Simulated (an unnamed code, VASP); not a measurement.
# Two plane-wave programs on MnAl3

```xyz
4
Lattice="0.0000 2.9944 2.9944 2.9944 0.0000 2.9944 2.9944 2.9944 0.0000" Properties=species:S:1:pos:R:3 pbc="T T T"
Al    1.4972    1.4972    1.4972
Al    4.4916    4.4916    4.4916
Al    2.9944    2.9944    2.9944
Mn    0.0000    0.0000    0.0000
```

Alike in both runs: functional PBEsol; k mesh 12 × 12 × 12; occupations gaussian, width 0.1 eV; no spin polarisation.

The unnamed code relaxed the structure, and its values are those at the end. VASP's run is a single point on that final structure, the one shown.

|  | VASP | unnamed code |
| --- | --- | --- |
| version | VASP 6.6.1 | unnamed code |
| potentials or method | VASP PAW PBE potentials, release 64 (Al, Mn_pv) | scalar-relativistic, plane waves, PAW |
| plane-wave cutoff (eV) | 520 | 420 |
| valence electrons in the cell | 22 | 24 |

```tsv
	VASP	unnamed code	unnamed code less VASP
gap on the k mesh at the Fermi level (eV)	none	none	-
pressure (GPa)	0.0	0.0	-0.04
```

VASP's potentials were made for PBE, not for PBEsol. A gap of «none» marks a metal or a gap that the smearing closes. VASP's potentials hold 22 valence electrons a cell and the unnamed code's 24, so a difference there can come from the potentials and not from the codes.

Time and hardware:

|  | unnamed code | VASP |
| --- | --- | --- |
| wall time | 15 s | not given |
| run on | 1 thread | 1 core |
| processor | Arm Neoverse V1 | Intel Xeon 6975P-C (Granite Rapids) |
| launch command | `dft run input.yaml --threads 1 --pin off --max-ram 2560MiB --backend cpu --events-out ev --progress --plain --runs-dir out` | `mpirun -np 1 vasp_std > vasp.out` |

Each run was timed once on a host shared with other jobs, which can slow it. The unnamed code's time covers its whole relaxation, of 4 steps. The unnamed code was a development build. These times show the scale of the cost.
